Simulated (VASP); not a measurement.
TaW2N4, 7 atoms in the cell. It takes space group I-42m (No. 121, tetragonal). Conventional cell: a = 4.663 Å, b = 4.663 Å, c = 9.361 Å, α = 90.00°, β = 90.00°, γ = 90.00°. Within 2.7 Å of Ta (site symmetry -42m) lie 4 N at 2.00 Å. Within 2.6 Å of W (site symmetry -4) lie 4 N at 1.96 Å. Within 2.6 Å of N (site symmetry m) lie 2 W at 1.96 Å and 1 Ta at 2.00 Å. The cell was generated, and may not be a known phase.

```yaml
Program: VASP 6.6.1
Task: single point
Functional: PBE
Potentials_or_basis: VASP PAW PBE potentials, release 64 (Ta_pv, W_sv, N)
Cutoff: 600 eV
k_mesh: 4 × 4 × 4
Occupations: gaussian, width 0.15 eV
Spin: no spin polarisation
Dipole_correction: no
Further_INCAR_settings: ALGO = Normal; EDIFF = 1e-06; NBANDS = 38
```

Potentials or basis: VASP PAW PBE potentials, release 64 (Ta_pv, W_sv, N).

Launch:

```console
$ cat potpaw_PBE.64/Ta_pv/POTCAR potpaw_PBE.64/W_sv/POTCAR potpaw_PBE.64/N/POTCAR > POTCAR
$ mpirun -np 1 vasp_std > vasp.out
```

Hardware: 1 thread of Intel(R) Xeon(R) Processor (Emerald Rapids) (shared host).

Task: How long does it take, and how much memory?

Result: Run time: 110 s on 1 thread of Intel(R) Xeon(R) Processor (Emerald Rapids), on a shared host, peak memory 0.35 GiB. Counts: scf iterations 14, k points 13.
